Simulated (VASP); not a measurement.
# TaOF (P-6m2) in VASP: further runs

Runs on TaOF. Level: PBE. Tasks: single point, relaxation of cell and atoms.

All numbers are computed with VASP 6.6.1; they aren't measurements. Logs are shortened: lines on timing, memory, paths and dates and some standing lists are left out, and cuts for length are marked.

## 1. The cell of the first run

It takes space group P-6m2 (No. 187, hexagonal). The conventional cell has a = 3.502 Å, b = 3.502 Å, c = 3.937 Å, α = 90.00°, β = 90.00°, γ = 120.00°. Ta (site symmetry -6m2) has 3 F at 2.02 Å within 2.7 Å. O (site symmetry -6m2) has 6 Ta at 2.82 Å and 6 F at 2.82 Å and 6 O at 3.50 Å within 3.7 Å. Within 2.7 Å of F (site symmetry -6m2) lie 3 Ta at 2.02 Å.

The cell was generated, and may not be a known phase.

## 2. Single point, PBE

File INCAR:

```
SYSTEM = TaOF
PREC = Accurate
ENCUT = 520
EDIFF = 1E-7
ISMEAR = 0
SIGMA = 0.1
LREAL = .FALSE.
LASPH = .TRUE.
NELM = 100
ALGO = Normal
ISIF = 2
LWAVE = .FALSE.
LCHARG = .FALSE.
GGA = PE
NBANDS = 19
```

File KPOINTS:

```
regular mesh
0
G
  6 6 4
  0 0 0
```

File POSCAR:

```
TaOF
1.0
    3.5019693200      0.0000000000      0.0000000000
   -1.7509846600      3.0327943900      0.0000000000
    0.0000000000      0.0000000000      3.9371075600
Ta O F
1 1 1
Direct
    0.3333333300      0.6666666700      0.5000000000
    0.6666666700      0.3333333300      0.0000000000
    0.0000000000      0.0000000000      0.5000000000
```

Potentials or basis: VASP PAW PBE potentials, release 64 (Ta_pv, O, F).

On the command line:

```bash
$ cat potpaw_PBE.64/Ta_pv/POTCAR potpaw_PBE.64/O/POTCAR potpaw_PBE.64/F/POTCAR > POTCAR
$ mpirun -np 1 vasp_std > vasp.out
```

OUTCAR:

```text
SYSTEM = TaOF
   PREC = Accurate
   ENCUT = 520
   EDIFF = 1E-7
   ISMEAR = 0
   LREAL = .FALSE.
   LASPH = .TRUE.
   NELM = 100
   ISIF = 2
   GGA = PE

 ion  position               nearest neighbor table
   1  0.333  0.667  0.500-   3 2.02   3 2.02   3 2.02
   2  0.667  0.333  0.000-
   3  0.000  0.000  0.500-   1 2.02   1 2.02   1 2.02

  LATTYP: Found a hexagonal cell.
 ALAT       =     3.5019693200
 C/A-ratio  =     1.1242552976

  Lattice vectors:

 A1 = (   3.5019693200,   0.0000000000,   0.0000000000)
 A2 = (  -1.7509846600,   3.0327943900,   0.0000000000)
 A3 = (   0.0000000000,   0.0000000000,   3.9371075600)

Analysis of symmetry for initial positions (statically):
=====================================================================
 Subroutine PRICEL returns:
 Original cell was already a primitive cell.

 Routine SETGRP: Setting up the symmetry group for a
 hexagonal supercell.

 Subroutine GETGRP returns: Found 12 space group operations
 (whereof 12 operations were pure point group operations)
 out of a pool of 24 trial point group operations.

The static configuration has the point symmetry D_3h.

Analysis of symmetry for dynamics (positions and initial velocities):
=====================================================================
 Subroutine PRICEL returns:
 Original cell was already a primitive cell.

 Routine SETGRP: Setting up the symmetry group for a
 hexagonal supercell.

 Subroutine GETGRP returns: Found 12 space group operations
 (whereof 12 operations were pure point group operations)
 out of a pool of 24 trial point group operations.

The dynamic configuration has the point symmetry D_3h.

 Subroutine INISYM returns: Found 12 space group operations
 (whereof 12 operations are pure point group operations),
 and found     1 'primitive' translations

----------------------------------------------------------------------------------------

                                     Primitive cell

  volume of cell :      41.8150

  direct lattice vectors                    reciprocal lattice vectors
     3.501969320  0.000000000  0.000000000     0.285553615  0.164864457  0.000000000
    -1.750984660  3.032794390  0.000000000     0.000000000  0.329728914  0.000000000
     0.000000000  0.000000000  3.937107560     0.000000000  0.000000000  0.253993569

  length of vectors
     3.501969320  3.501969316  3.937107560     0.329728913  0.329728914  0.253993569

  position of ions in fractional coordinates (direct lattice)
     0.333333330  0.666666670  0.500000000
     0.666666670  0.333333330  0.000000000
     0.000000000  0.000000000  0.500000000

  ion indices of the primitive-cell ions
   primitive index   ion index
                 1           1
                 2           2
                 3           3

----------------------------------------------------------------------------------------

 KPOINTS: regular mesh

Automatic generation of k-mesh.
 Grid dimensions read from file:
 generate k-points for:    6    6    4

 Generating k-lattice:

  Cartesian coordinates                     Fractional coordinates (reciprocal lattice)
     0.047592269  0.027477409  0.000000000     0.166666667  0.000000000  0.000000000
     0.000000000  0.054954819  0.000000000     0.000000000  0.166666667  0.000000000
     0.000000000  0.000000000  0.063498392     0.000000000  0.000000000  0.250000000

  Length of vectors
     0.054954819  0.054954819  0.063498392

  Shift w.r.t. Gamma in fractional coordinates (k-lattice)
     0.000000000  0.000000000  0.000000000

 Subroutine IBZKPT returns following result:
 ===========================================

 Found     21 irreducible k-points:

 Following reciprocal coordinates:
            Coordinates               Weight
  0.000000  0.000000  0.000000      1.000000
  0.166667 -0.000000  0.000000      6.000000
  0.333333  0.000000  0.000000      6.000000
  0.500000 -0.000000  0.000000      3.000000
  0.166667  0.166667  0.000000      6.000000
  0.333333  0.166667  0.000000     12.000000
[... 13 lines left out ...]
  0.333333  0.166667  0.500000     12.000000
  0.333333  0.333333  0.500000      2.000000
   k-points           NKPTS =     21   k-points in BZ     NKDIM =     21   number of bands    NBANDS=     19
   number of dos      NEDOS =    301   number of ions     NIONS =      3
   total plane-waves  NPLWV =  23520
   dimension x,y,z NGX =    28 NGY =   28 NGZ =   30
   dimension x,y,z NGXF=    56 NGYF=   56 NGZF=   60
   ions per type =               1   1   1
   NGX,Y,Z   is equivalent  to a cutoff of  13.29, 13.29, 12.67 a.u.
   NGXF,Y,Z  is equivalent  to a cutoff of  26.58, 26.58, 25.34 a.u.
 SYSTEM =  TaOF
   PREC   = accura    normal or accurate (medium, high low for compatibility)
   ISTART =      0    job   : 0-new  1-cont  2-samecut
   ICHARG =      2    charge: 1-file 2-atom 10-const
   ISPIN  =      1    spin polarized calculation?
   LNONCOLLINEAR =      F non collinear calculations
   LSORBIT =      F    spin-orbit coupling
   LASPH  =      T    aspherical Exc in radial PAW
   ENCUT  =  520.0 eV  38.22 Ry    6.18 a.u.   6.51  6.51  7.32*2*pi/ulx,y,z
   NELM   =    100;   NELMIN=  2; NELMDL= -5     # of ELM steps
   EDIFF  = 0.1E-06   stopping-criterion for ELM
   LREAL  =      F    real-space projection
   EDIFFG = 0.1E-05   stopping-criterion for IOM
   NSW    =      0    number of steps for IOM
   IBRION =     -1    ionic relax: 0-MD 1-quasi-New 2-CG
   NFREE  =      0    steps in history (QN), initial steepest desc. (CG)
   ISIF   =      2    stress and relaxation
   ISYM   =      2    0-nonsym 1-usesym 2-fastsym
   POTIM  = 0.5000    time-step for ionic-motion
   TEBEG  =    0.0;   TEEND  =   0.0 temperature during run
   PSTRESS=    0.0 pullay stress
   NELECT =      24.0000    total number of electrons
   NUPDOWN=      -1.0000    fix difference up-down
   EMIN   =  10.00;   EMAX   =-10.00  energy-range for DOS
   EFERMI =   0.00;   METHOD = LEGACY
   ISMEAR =     0;   SIGMA  =   0.10  broadening in eV -4-tet -1-fermi 0-gaus
   EFERMI_NEDOS =   21; number of points for ismear=-14 and -15
   IALGO  =     38    algorithm
   IMIX   =      4    mixing-type and parameters
     AMIX     =   0.40;   BMIX     =  1.00
     AMIX_MAG =   1.60;   BMIX_MAG =  1.00
  volume/ion in A,a.u.               =      13.94        94.06
  Fermi-wavevector in a.u.,A,eV,Ry     =   1.360508  2.570987 25.184133  1.850982
  Thomas-Fermi vector in A             =   2.487164
   LORBIT       =      0    0 simple, 1 ext, 2 COOP (PROOUT), +10 PAW based schemes
   GGA     = PE    functional components
   LHFCALC =     F    Hartree Fock is set to
   AEXX    =    0.0000 exact exchange contribution
   IVDW    =     0    specifies the selected vdW correction
   LEPSILON=     F    determine dielectric tensor
   LRPA    =     F    only Hartree local field effects (RPA)
 non-spin polarized calculation
 Gauss-broadening in eV      SIGMA  =   0.10
  energy-cutoff  :      520.00
  volume of cell :       41.82
 maximum number of plane-waves:      1143
 NGX is ok and might be reduce to    28

 number of electron      24.0000004 magnetization

 Free energy of the ion-electron system (eV)
  ---------------------------------------------------
  ext. energy  EPLUGINS =         0.00000000
  ---------------------------------------------------
  free energy    TOTEN  =       -20.23901460 eV

  energy without entropy =      -20.22645965  energy(sigma->0) =      -20.23273712

 E-fermi :   4.8202     XC(G=0): -10.8157

 val. band max:        4.8167402618   @ k =   0.1667  -0.0000   0.0000
 cond. band min:       4.8490174168   @ k =   0.0000   0.0000   0.5000
 fundamental gap:      0.0322771549
 Fermi energy:         4.8201688132

 k-point     1 :       0.0000    0.0000    0.0000
  band No.  band energies     occupation
      1     -32.4728      2.00000
      2     -32.4728      2.00000
      3     -32.1828      2.00000
      4     -24.4235      2.00000
      5     -13.3025      2.00000
      6      -6.9478      2.00000
[... 11 lines left out ...]
     18      14.7728      0.00000
     19      15.5444      0.00000

 k-point     2 :       0.1667   -0.0000    0.0000
  band No.  band energies     occupation
      1     -32.5901      2.00000
      2     -32.4876      2.00000
      3     -32.1774      2.00000
      4     -24.2411      2.00000
      5     -13.2661      2.00000
      6      -6.9162      2.00000
[... 11 lines left out ...]
     18      14.1413      0.00000
     19      15.4124      0.00000

 k-point     3 :       0.3333    0.0000    0.0000
  band No.  band energies     occupation
      1     -32.8107      2.00000
      2     -32.5170      2.00000
      3     -32.1666      2.00000
      4     -23.8953      2.00000
      5     -13.1729      2.00000
      6      -6.7869      2.00000
[... 11 lines left out ...]
     18      12.8272      0.00000
     19      15.0296      0.00000

 k-point     4 :       0.5000   -0.0000    0.0000
  band No.  band energies     occupation
      1     -32.9150      2.00000
      2     -32.5316      2.00000
      3     -32.1612      2.00000
      4     -23.7310      2.00000
      5     -13.1145      2.00000
      6      -6.6885      2.00000
[... 11 lines left out ...]
     18      11.0169      0.00000
     19      14.7798      0.00000

 k-point     5 :       0.1667    0.1667    0.0000
  band No.  band energies     occupation
      1     -32.7452      2.00000
      2     -32.5224      2.00000
      3     -32.1693      2.00000
      4     -23.9779      2.00000
      5     -13.1977      2.00000
      6      -6.8652      2.00000
[... 11 lines left out ...]
     18      13.3931      0.00000
     19      15.1443      0.00000

 k-point     6 :       0.3333    0.1667    0.0000
  band No.  band energies     occupation
      1     -32.8853      2.00000
      2     -32.5644      2.00000
      3     -32.1612      2.00000
      4     -23.7248      2.00000
      5     -13.1088      2.00000
      6      -6.7837      2.00000
[... 11 lines left out ...]
     18      12.3280      0.00000
     19      14.7859      0.00000

 k-point     7 :       0.3333    0.3333    0.0000
  band No.  band energies     occupation
      1     -32.9016      2.00000
      2     -32.6100      2.00000
      3     -32.1585      2.00000
      4     -23.6372      2.00000
      5     -13.0689      2.00000
      6      -6.8119      2.00000
[... 11 lines left out ...]
     18      12.7786      0.00000
     19      13.4933      0.00000

 k-point     8 :       0.0000    0.0000    0.2500
  band No.  band energies     occupation
      1     -32.4721      2.00000
      2     -32.4721      2.00000
      3     -32.1946      2.00000
      4     -24.4173      2.00000
      5     -13.2715      2.00000
      6      -6.9337      2.00000
[... 190 lines left out ...]
 k-point    17 :       0.3333    0.0000    0.5000
  band No.  band energies     occupation
      1     -32.8079      2.00000
      2     -32.5154      2.00000
      3     -32.1880      2.00000
      4     -23.8886      2.00000
      5     -13.1256      2.00000
      6      -6.9523      2.00000
[... 11 lines left out ...]
     18      10.5244      0.00000
     19      14.8703      0.00000

 k-point    18 :       0.5000   -0.0000    0.5000
  band No.  band energies     occupation
      1     -32.9117      2.00000
      2     -32.5300      2.00000
      3     -32.1819      2.00000
      4     -23.7256      2.00000
      5     -13.0841      2.00000
      6      -6.8428      2.00000
[... 11 lines left out ...]
     18      11.2399      0.00000
     19      12.9354      0.00000

 k-point    19 :       0.1667    0.1667    0.5000
  band No.  band energies     occupation
      1     -32.7427      2.00000
      2     -32.5207      2.00000
      3     -32.1911      2.00000
      4     -23.9704      2.00000
      5     -13.1453      2.00000
      6      -6.9924      2.00000
[... 11 lines left out ...]
     18      10.1633      0.00000
     19      15.9231      0.00000

 k-point    20 :       0.3333    0.1667    0.5000
  band No.  band energies     occupation
      1     -32.8825      2.00000
      2     -32.5623      2.00000
      3     -32.1819      2.00000
      4     -23.7192      2.00000
      5     -13.0824      2.00000
      6      -6.8515      2.00000
[... 11 lines left out ...]
     18      11.2233      0.00000
     19      13.8479      0.00000

 k-point    21 :       0.3333    0.3333    0.5000
  band No.  band energies     occupation
      1     -32.8992      2.00000
      2     -32.6071      2.00000
      3     -32.1788      2.00000
      4     -23.6320      2.00000
      5     -13.0591      2.00000
      6      -6.7657      2.00000
[... 11 lines left out ...]
     18      11.5620      0.00000
     19      13.7069      0.00000

------------------------ aborting loop because EDIFF is reached ----------------------------------------

  FORCE on cell =-STRESS in cart. coord.  units (eV):
  Direction    XX          YY          ZZ          XY          YZ          ZX
  --------------------------------------------------------------------------------------
  -------------------------------------------------------------------------------------
  Total        0.7923117      0.7923117     -9.7852262      0.0000000      0.0000000      0.0000000
  in kB       30.3580648     30.3580647   -374.9288560      0.0000000      0.0000000      0.0000000
  external PRESSURE =    -104.7375755 kB  Pullay stress =       0.0000000 kB

 VOLUME and BASIS-vectors are now :
 -----------------------------------------------------------------------------
  energy-cutoff  :      520.00
  volume of cell :       41.82
      direct lattice vectors                 reciprocal lattice vectors
     3.501969320  0.000000000  0.000000000     0.285553615  0.164864457  0.000000000
    -1.750984660  3.032794390  0.000000000     0.000000000  0.329728914  0.000000000
     0.000000000  0.000000000  3.937107560     0.000000000  0.000000000  0.253993569

 POSITION                                       TOTAL-FORCE (eV/Angst)
 -----------------------------------------------------------------------------------
     -0.00000      2.02186      1.96855         0.000000      0.000000      0.000000
      1.75098      1.01093      0.00000         0.000000      0.000000      0.000000
      0.00000      0.00000      1.96855        -0.000000      0.000000      0.000000
 -----------------------------------------------------------------------------------
    total drift:                               -0.000020      0.000012      0.000000

  FREE ENERGIE OF THE ION-ELECTRON SYSTEM (eV)
  ---------------------------------------------------
  free  energy   TOTEN  =       -20.2390145956 eV

  energy  without entropy=      -20.2264596542  energy(sigma->0) =      -20.23273712
```

Run time: 20 s. Hardware: 1 thread of Intel Xeon 8481C, shared host; peak memory 0.17 GiB.

Results:

- Free energy: -20.2390 eV
- Pressure: -10.5 GPa
- Band gap on the k mesh: zero (bands 12 and 13 overlap by 1.26 eV)

Levels at points of the mesh, in eV from the Fermi level:
```csv
k point,band 8,band 9,band 10,band 11,band 12,band 13,band 14,band 15,band 16,band 17
"(0.00, 0.00, 0.00)",-9.68,-3.55,-2.83,-2.83,-1.64,-0.93,0.19,0.19,2.83,2.83
"(0.50, 0.00, 0.00)",-9.94,-5.09,-4.24,-3.15,-1.23,-0.29,0.33,1.39,1.49,5.53
"(0.00, 0.00, 0.50)",-9.54,-5.45,-3.10,-3.10,0.03,0.29,0.29,2.51,2.51,3.11
"(0.50, 0.00, 0.50)",-10.12,-4.69,-4.00,-3.84,0.15,0.27,0.84,0.93,1.26,5.20
```

Caveat: the k points lie up to 0.40 Å⁻¹ apart, too coarse for converged energies and pressures of a metal; spin-orbit coupling is left out, which moves the levels of the heavy elements.

## 3. Relaxation of cell and atoms, PBE

This run uses another cell than the first one, of 10.35 Å³/atom.

File INCAR:

```
SYSTEM = TaOF
PREC     = Accurate       ! precision mode
ENCUT    = 600            ! plane-wave cutoff, eV
EDIFF    = 1E-6           ! SCF threshold, eV
ISMEAR   = 0              ! smearing method
SIGMA    = 0.1            ! smearing width, eV
LREAL    = .FALSE.        ! projectors in reciprocal space
LASPH    = .TRUE.         ! aspherical terms in the spheres
NELM     = 100            ! most SCF steps
ALGO     = Normal         ! electronic algorithm
ISIF     = 3              ! what is computed and relaxed
LWAVE    = .FALSE.        ! write WAVECAR
LCHARG   = .FALSE.        ! write CHGCAR
GGA      = PE             ! functional
IBRION   = 2              ! ionic algorithm
NSW      = 100            ! ionic steps
EDIFFG   = -0.01          ! ionic threshold
```

File KPOINTS:

```
regular mesh
0
G
  12 12 18
  0 0 0
```

File POSCAR:

```
TaOF
1.0
    3.6761417687      0.0000000000      0.0000000000
   -1.8380708844      3.1836321596      0.0000000000
    0.0000000000      0.0000000000      2.6533400798
Ta O F
1 1 1
Direct
    0.3333333333      0.6666666667      0.5000000000
    0.6666666667      0.3333333333      0.0000000000
    0.0000000000      0.0000000000      0.5000000000
```

Potentials or basis: VASP PAW PBE potentials, release 64 (Ta_pv, O, F).

On the command line:

```bash
$ cat potpaw_PBE.64/Ta_pv/POTCAR potpaw_PBE.64/O/POTCAR potpaw_PBE.64/F/POTCAR > POTCAR
$ mpirun -np 1 vasp_std > vasp.out
```

Wall time 5.2 min (1 thread of Intel Xeon (Emerald Rapids), shared host); peak memory 0.27 GiB.

Results (log left out):

```
Free energy                           : -23.1637 eV
Relaxed volume                        : 10.43 Å³/atom
Relaxed cell                          : a = 3.677 Å, b = 3.677 Å, c = 2.673 Å, α = 90.00°, β = 90.00°, γ = 120.00°
Space group after relaxing (to 0.1 Å) : P-6m2 (No. 187)
Energy gained by relaxing             : 0.8 meV/atom
Ionic steps                           : 5
Pressure after relaxing               : 0.0 GPa
Band gap on the k mesh                : zero (bands 12 and 13 overlap by 0.99 eV)
```

Step by step:
```tsv
step	energy change (eV)	largest force (eV/Å)	pressure (GPa)	volume (Å³)
1	0.0000	0.0000	1.42	31.05
2	-0.0018	0.0000	-1.03	31.47
3	-0.0023	0.0000	-0.28	31.33
4	-0.0023	0.0000	0.28	31.27
5	-0.0024	0.0000	-0.01	31.30
```

Final structure:
```yaml
crystal:
  lattice:
    - [3.67721, 0.00000, 0.00000]
    - [-1.83860, 3.18455, 0.00000]
    - [0.00000, 0.00000, 2.67316]
  atoms:
    - { symbol: Ta, position: [0.33333, 0.66667, 0.50000] }
    - { symbol: O, position: [0.66667, 0.33333, 0.00000] }
    - { symbol: F, position: [0.00000, 0.00000, 0.50000] }
```

Levels at points of the mesh, in eV from the Fermi level:
| k point | band 8 | band 9 | band 10 | band 11 | band 12 | band 13 | band 14 | band 15 | band 16 |
| --- | --- | --- | --- | --- | --- | --- | --- | --- | --- |
| (0.00, 0.00, 0.00) | -7.51 | -4.65 | -4.65 | -4.50 | -2.79 | 1.91 | 2.52 | 2.52 | 3.40 |
| (0.50, 0.00, 0.00) | -7.62 | -6.71 | -5.07 | -3.33 | -2.68 | 0.04 | 1.93 | 2.30 | 3.47 |
| (0.00, 0.00, 0.50) | -9.01 | -7.00 | -5.40 | -5.40 | -0.82 | -0.82 | 2.24 | 2.24 | 4.39 |
| (0.50, 0.00, 0.50) | -9.33 | -6.32 | -6.02 | -4.33 | -0.43 | 0.93 | 1.28 | 1.89 | 4.17 |

Caveat: spin-orbit coupling is left out, which moves the levels of the heavy elements.

(Part 1 of 2 ends here.)

The gap in the log of VASP goes by the Fermi energy; the results here count the filled bands.